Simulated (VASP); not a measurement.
# B13N12 (a cell with a defect) in VASP: single point with PBEsol

Aim: the single point of B13N12 (a cell with a defect) with PBEsol.

Everything below comes from runs of VASP 6.6.1. Logs are shortened: lines on timing, memory, paths and dates and some standing lists are left out, and cuts for length are marked.

### Step 1. The cell of the first run

The cell holds a defect, 25 atoms: a = 5.099 Å, b = 5.099 Å, c = 7.649 Å, α = 60.00°, β = 60.00°, γ = 60.00°.

### Step 2. Single point, PBEsol, collinear spin

Input file INCAR:

```
PREC = Accurate
ENCUT = 520
EDIFF = 1E-6
ISMEAR = -1
SIGMA = 0.05
LREAL = False
LASPH = True
NELM = 200
ALGO = Normal
ISIF = 2
LWAVE = False
LCHARG = False
ISPIN = 2
MAGMOM = 0 0 0.167 0 0 0 0 0 0 0 0 0 0.167 0 0 0.167 0 0.167 0 0 0.167 0 0 0.167 0
LORBIT = 11
GGA = PS
ISYM = 0
NBANDS = 72
GGA_COMPAT = False
```

Input file KPOINTS:

```
Automatic mesh
0
Gamma
  1 1 1
  0.25 0.25 0.25
```

Input file POSCAR:

```
B13N12
1.0
    0.0000000000      3.6057950000      3.6057950000
    3.6057950000      0.0000000000      3.6057950000
    5.4086930000      5.4086930000      0.0000000000
B N
13 12
Direct
    0.9961750000      0.9915870000      0.9957150000
    0.9913060000      0.9948990000      0.6715320000
    0.4083510000      0.4666160000      0.2898150000
    0.0074590000      0.0050260000      0.3370930000
    0.5009250000      0.5020760000      0.9765110000
    0.4683910000      0.4674580000      0.6962640000
    0.9808610000      0.4928410000      0.0052270000
    0.5179520000      0.0151620000      0.3198490000
    0.9933400000      0.4964150000      0.6716510000
    0.4910800000      0.9868450000      0.0053160000
    0.0633450000      0.4790300000      0.2955270000
    0.4911600000      0.9918010000      0.6687980000
    0.4987600000      0.5292660000      0.4542200000
    0.1177910000      0.1149430000      0.0894900000
    0.1220170000      0.1251730000      0.7495050000
    0.7254380000      0.6759750000      0.3644280000
    0.1276140000      0.1222570000      0.4188460000
    0.6089470000      0.6200240000      0.0741340000
    0.6257530000      0.6218940000      0.7354640000
    0.1340870000      0.6231470000      0.0569460000
    0.6200430000      0.1426500000      0.4216190000
    0.1005980000      0.6188930000      0.7679080000
    0.6253080000      0.1302100000      0.0719600000
    0.1782390000      0.6516130000      0.4398420000
    0.6193510000      0.1061060000      0.7612510000
```

Potentials or basis: VASP PAW PBE potentials, release 64 (B, N).

Run with:

```bash
> cat potpaw_PBE.64/B/POTCAR potpaw_PBE.64/N/POTCAR > POTCAR
> mpirun -np 1 vasp_std > vasp.out
```

OUTCAR:

```text
PREC = Accurate
   ENCUT = 520
   EDIFF = 1E-6
   ISMEAR = -1
   LREAL = False
   LASPH = True
   NELM = 200
   ISIF = 2
   ISPIN = 2
   LORBIT = 11
   GGA = PS
   ISYM = 0

 ion  position               nearest neighbor table
   1  0.996  0.992  0.996-  15 1.54  20 1.54  23 1.55  14 1.61
   2  0.991  0.995  0.672-  25 1.55  22 1.57  15 1.57  17 1.58
   3  0.408  0.467  0.290-  18 1.48  24 1.49  21 1.60  11 1.71  13 1.74   8 1.99   5 2.13
   4  0.007  0.005  0.337-  17 1.50  24 1.52  14 1.55  21 1.61
   5  0.501  0.502  0.977-  19 1.51  20 1.53  23 1.55  18 1.55   3 2.13
   6  0.468  0.467  0.696-  25 1.51  22 1.54  19 1.57  13 1.65
   7  0.981  0.493  0.005-  22 1.48  20 1.52  18 1.55  14 1.57
   8  0.518  0.015  0.320-  16 1.47  23 1.55  21 1.60  17 1.63   3 1.99
   9  0.993  0.496  0.672-  24 1.53  19 1.54  15 1.55  22 1.56
  10  0.491  0.987  0.005-  25 1.52  18 1.53  14 1.55  23 1.58
  11  0.063  0.479  0.296-  16 1.46  20 1.51  17 1.52   3 1.71
  12  0.491  0.992  0.669-  15 1.54  19 1.54  21 1.55  25 1.59
  13  0.499  0.529  0.454-  16 1.39  24 1.47   6 1.65   3 1.74  21 1.86
  14  0.118  0.115  0.089-   4 1.55  10 1.55   7 1.57   1 1.61
  15  0.122  0.125  0.750-  12 1.54   1 1.54   9 1.55   2 1.57
  16  0.725  0.676  0.364-  13 1.39  11 1.46   8 1.47
  17  0.128  0.122  0.419-   4 1.50  11 1.52   2 1.58   8 1.63
  18  0.609  0.620  0.074-   3 1.48  10 1.53   7 1.55   5 1.55
  19  0.626  0.622  0.735-   5 1.51   9 1.54  12 1.54   6 1.57
  20  0.134  0.623  0.057-  11 1.51   7 1.52   5 1.53   1 1.54
  21  0.620  0.143  0.422-  12 1.55   8 1.60   3 1.60   4 1.61  13 1.86
  22  0.101  0.619  0.768-   7 1.48   6 1.54   9 1.56   2 1.57
  23  0.625  0.130  0.072-   1 1.55   5 1.55   8 1.55  10 1.58
  24  0.178  0.652  0.440-  13 1.47   3 1.49   4 1.52   9 1.53
  25  0.619  0.106  0.761-   6 1.51  10 1.52   2 1.55  12 1.59

IMPORTANT INFORMATION: All symmetrisations will be switched off!
NOSYMM: (Re-)initialisation of all symmetry stuff for point group C_1.

----------------------------------------------------------------------------------------

                                     Primitive cell

  volume of cell :     140.6450

  direct lattice vectors                    reciprocal lattice vectors
     0.000000000  3.605795000  3.605795000    -0.138665676  0.138665676  0.138665676
     3.605795000  0.000000000  3.605795000     0.138665676 -0.138665676  0.138665676
     5.408693000  5.408693000  0.000000000     0.092443775  0.092443775 -0.092443775

  length of vectors
     5.099364192  5.099364192  7.649046995     0.240175996  0.240175996  0.160117316

  position of ions in fractional coordinates (direct lattice)
     0.996175000  0.991587000  0.995715000
     0.991306000  0.994899000  0.671532000
     0.408351000  0.466616000  0.289815000
     0.007459000  0.005026000  0.337093000
     0.500925000  0.502076000  0.976511000
     0.468391000  0.467458000  0.696264000
[... 17 lines left out ...]
     0.178239000  0.651613000  0.439842000
     0.619351000  0.106106000  0.761251000

  ion indices of the primitive-cell ions
   primitive index   ion index
                 1           1
                 2           2
                 3           3
                 4           4
                 5           5
                 6           6
[... 17 lines left out ...]
                24          24
                25          25

----------------------------------------------------------------------------------------

 KPOINTS: Automatic mesh

Automatic generation of k-mesh.
 Grid dimensions read from file:
 generate k-points for:    1    1    1

 Generating k-lattice:

  Cartesian coordinates                     Fractional coordinates (reciprocal lattice)
    -0.138665676  0.138665676  0.138665676     1.000000000  0.000000000  0.000000000
     0.138665676 -0.138665676  0.138665676     0.000000000  1.000000000  0.000000000
     0.092443775  0.092443775 -0.092443775     0.000000000  0.000000000  1.000000000

  Length of vectors
     0.240175996  0.240175996  0.160117316

  Shift w.r.t. Gamma in fractional coordinates (k-lattice)
     0.250000000  0.250000000  0.250000000

 Subroutine IBZKPT returns following result:
 ===========================================

 Found      1 irreducible k-points:

 Following reciprocal coordinates:
            Coordinates               Weight
  0.250000  0.250000  0.250000      2.000000
   k-points           NKPTS =      1   k-points in BZ     NKDIM =      1   number of bands    NBANDS=     72
   number of dos      NEDOS =    301   number of ions     NIONS =     25
   total plane-waves  NPLWV =  96000
   dimension x,y,z NGX =    40 NGY =   40 NGZ =   60
   dimension x,y,z NGXF=    80 NGYF=   80 NGZF=  120
   ions per type =              13  12
   NGX,Y,Z   is equivalent  to a cutoff of  13.04, 13.04, 13.04 a.u.
   NGXF,Y,Z  is equivalent  to a cutoff of  26.08, 26.08, 26.08 a.u.
 SYSTEM =  unknown system
   PREC   = accura    normal or accurate (medium, high low for compatibility)
   ISTART =      0    job   : 0-new  1-cont  2-samecut
   ICHARG =      2    charge: 1-file 2-atom 10-const
   ISPIN  =      2    spin polarized calculation?
   LNONCOLLINEAR =      F non collinear calculations
   LSORBIT =      F    spin-orbit coupling
   LASPH  =      T    aspherical Exc in radial PAW
   ENCUT  =  520.0 eV  38.22 Ry    6.18 a.u.   9.48  9.48 14.22*2*pi/ulx,y,z
   NELM   =    200;   NELMIN=  2; NELMDL= -5     # of ELM steps
   EDIFF  = 0.1E-05   stopping-criterion for ELM
   LREAL  =      F    real-space projection
   EDIFFG = 0.1E-04   stopping-criterion for IOM
   NSW    =      0    number of steps for IOM
   IBRION =     -1    ionic relax: 0-MD 1-quasi-New 2-CG
   NFREE  =      0    steps in history (QN), initial steepest desc. (CG)
   ISIF   =      2    stress and relaxation
   ISYM   =      0    0-nonsym 1-usesym 2-fastsym
   POTIM  = 0.5000    time-step for ionic-motion
   TEBEG  =    0.0;   TEEND  =   0.0 temperature during run
   PSTRESS=    0.0 pullay stress
   NELECT =      99.0000    total number of electrons
   NUPDOWN=      -1.0000    fix difference up-down
   EMIN   =  10.00;   EMAX   =-10.00  energy-range for DOS
   EFERMI =   0.00;   METHOD = LEGACY
   ISMEAR =    -1;   SIGMA  =   0.05  broadening in eV -4-tet -1-fermi 0-gaus
   EFERMI_NEDOS =   21; number of points for ismear=-14 and -15
   IALGO  =     38    algorithm
   IMIX   =      4    mixing-type and parameters
     AMIX     =   0.40;   BMIX     =  1.00
     AMIX_MAG =   1.60;   BMIX_MAG =  1.00
  volume/ion in A,a.u.               =       5.63        37.96
  Fermi-wavevector in a.u.,A,eV,Ry     =   1.456281  2.751972 28.854603  2.120754
  Thomas-Fermi vector in A             =   2.573217
   LORBIT       =     11    0 simple, 1 ext, 2 COOP (PROOUT), +10 PAW based schemes
   GGA     = PS    functional components
   LHFCALC =     F    Hartree Fock is set to
   AEXX    =    0.0000 exact exchange contribution
   IVDW    =     0    specifies the selected vdW correction
   LEPSILON=     F    determine dielectric tensor
   LRPA    =     F    only Hartree local field effects (RPA)
 spin polarized calculation
  energy-cutoff  :      520.00
  volume of cell :      140.65
 maximum number of plane-waves:      3786
 NGX is ok and might be reduce to    40

 number of electron      98.9999999 magnetization       0.9968798

 Free energy of the ion-electron system (eV)
  ---------------------------------------------------
  ext. energy  EPLUGINS =         0.00000000
  ---------------------------------------------------
  free energy    TOTEN  =      -211.19602732 eV

  energy without entropy =     -211.19482728  energy(sigma->0) =     -211.19542730

 E-fermi :  10.5616     XC(G=0): -13.2347

 val. band max:       10.2403160144   @ k =   0.2500   0.2500   0.2500
 cond. band min:      10.8829526704   @ k =   0.2500   0.2500   0.2500
 fundamental gap:      0.6426366559
 Fermi energy:        10.5616349123

 spin component 1

 k-point     1 :       0.2500    0.2500    0.2500
  band No.  band energies     occupation
      1     -12.6053      1.00000
      2     -10.5302      1.00000
      3     -10.0184      1.00000
      4      -9.6956      1.00000
      5      -8.9310      1.00000
      6      -8.4525      1.00000
[... 53 lines left out ...]
     60      16.7772      0.00000
     61      16.8589      0.00000
 Fermi energy:        10.5616349123

 spin component 2

 k-point     1 :       0.2500    0.2500    0.2500
  band No.  band energies     occupation
      1     -12.5459      1.00000
      2     -10.4733      1.00000
      3      -9.9405      1.00000
      4      -9.6648      1.00000
      5      -8.8730      1.00000
      6      -8.3995      1.00000
[... 53 lines left out ...]
     60      16.8255      0.00000
     61      16.9340      0.00000
 [bands above 61 left out]

------------------------ aborting loop because EDIFF is reached ----------------------------------------

  FORCE on cell =-STRESS in cart. coord.  units (eV):
  Direction    XX          YY          ZZ          XY          YZ          ZX
  --------------------------------------------------------------------------------------
  -------------------------------------------------------------------------------------
  Total       37.3046996     24.2995520     22.5864145      7.9674845     -6.0126513      4.2174528
  in kB      424.9616488    276.8117098    257.2962667     90.7627019    -68.4939498     48.0436978
  external PRESSURE =     319.6898751 kB  Pullay stress =       0.0000000 kB

 VOLUME and BASIS-vectors are now :
 -----------------------------------------------------------------------------
  energy-cutoff  :      520.00
  volume of cell :      140.65
      direct lattice vectors                 reciprocal lattice vectors
     0.000000000  3.605795000  3.605795000    -0.138665676  0.138665676  0.138665676
     3.605795000  0.000000000  3.605795000     0.138665676 -0.138665676  0.138665676
     5.408693000  5.408693000  0.000000000     0.092443775  0.092443775 -0.092443775

 POSITION                                       TOTAL-FORCE (eV/Angst)
 -----------------------------------------------------------------------------------
      8.96098      8.97752      7.16746         0.009371      0.008803      0.003229
      7.21951      7.20656      7.16185        -0.005241     -0.002191      0.006196
      3.25004      3.03995      3.15495        -0.027078      0.002191     -0.007357
      1.84136      1.85013      0.04502        -0.001480     -0.020353     -0.026912
      7.09203      7.08788      3.61662        -0.010128      0.002438     -0.000556
      5.45144      5.45480      3.37448         0.010726      0.012866      0.020455
[... 17 lines left out ...]
      4.72855      3.02166      2.99228         0.025840     -0.030292     -0.013696
      4.49997      6.35063      2.61585        -0.008898     -0.002552      0.003215
 -----------------------------------------------------------------------------------
    total drift:                               -0.000210      0.000032     -0.000176

  FREE ENERGIE OF THE ION-ELECTRON SYSTEM (eV)
  ---------------------------------------------------
  free  energy   TOTEN  =      -211.1960273228 eV

  energy  without entropy=     -211.1948272766  energy(sigma->0) =     -211.19542730

 total charge

# of ion       s       p       d       tot
------------------------------------------
    1        0.668   1.388   0.000   2.056
    2        0.665   1.348   0.000   2.012
    3        0.718   1.584   0.000   2.303
    4        0.672   1.401   0.000   2.074
    5        0.691   1.454   0.000   2.145
    6        0.689   1.444   0.000   2.133
[... 17 lines left out ...]
   24        1.221   2.844   0.000   4.066
   25        1.207   2.800   0.000   4.007
--------------------------------------------------
tot         23.468  52.321   0.000  75.789

 magnetization (x)

# of ion       s       p       d       tot
------------------------------------------
    1        0.000  -0.000   0.000   0.000
    2       -0.001   0.001   0.000   0.001
    3        0.006   0.028   0.000   0.034
    4        0.002   0.004   0.000   0.007
    5        0.002   0.003   0.000   0.005
    6        0.019   0.126   0.000   0.144
[... 17 lines left out ...]
   24        0.001   0.047   0.000   0.048
   25        0.004   0.024   0.000   0.027
--------------------------------------------------
tot          0.101   0.661   0.000   0.762
```

Run time: 68 s. Hardware: 1 thread of Intel Xeon Platinum 8488C (Sapphire Rapids), shared host; peak memory 0.35 GiB.

Results:

| Item | Value |
| --- | --- |
| Free energy | -211.1960 eV |
| Pressure | 32.0 GPa |
| Largest force | 0.042 eV/Å |
| Net moment | 1.00 μB per cell |
| Site moments | B +0.00, +0.03, +0.01, +0.14, +0.02, +0.16 (each value once); N +0.00, +0.20, +0.01, +0.02, +0.05, +0.03 (each value once) μB |
| Valence electrons inside the program's atomic spheres | B 2.06, 2.01, 2.30, 2.07, 2.15, 2.13, 2.14, 2.04, 2.10, 2.09, 2.22 (each value once); N 3.96, 4.00, 4.07, 3.98, 4.03, 4.02, 4.05, 3.93, 3.99, 4.01 (each value once) |

Forces on the atoms (eV/Å):
```
B    0.009  0.009  0.003
B   -0.005 -0.002  0.006
B   -0.027  0.002 -0.007
B   -0.001 -0.020 -0.027
B   -0.010  0.002 -0.001
B    0.011  0.013  0.020
B    0.008  0.001 -0.022
B    0.023 -0.007  0.002
B   -0.004 -0.016 -0.014
B    0.008  0.006  0.001
B    0.026  0.013 -0.007
B   -0.006  0.008  0.002
B   -0.026  0.009 -0.018
N   -0.002 -0.007 -0.010
N   -0.006 -0.006  0.006
N   -0.003  0.024  0.023
N    0.009  0.020  0.007
N    0.000  0.013  0.012
N   -0.014 -0.017  0.000
N    0.003 -0.008  0.005
N   -0.005  0.010  0.015
N   -0.002 -0.010  0.015
N   -0.002 -0.004 -0.004
N    0.026 -0.030 -0.014
N   -0.009 -0.003  0.003
```

Levels at points of the mesh, in eV from the Fermi level:
Spin up:
| k point | band 47 | band 48 | band 49 | band 50 | band 51 | band 52 | band 53 | band 54 |
| --- | --- | --- | --- | --- | --- | --- | --- | --- |
| (0.25, 0.25, 0.25) | -3.61 | -3.06 | -1.15 | -0.32 | 2.46 | 3.90 | 4.37 | 4.54 |
Spin down:
```tsv
k point	band 47	band 48	band 49	band 50	band 51	band 52
(0.25, 0.25, 0.25)	-3.57	-2.89	-0.86	0.32	2.58	3.99
```

Caveat: the k points lie up to 1.51 Å⁻¹ apart, too coarse for converged energies, forces and pressures; the PAW data sets were made with another functional, which shifts forces and pressure a little.
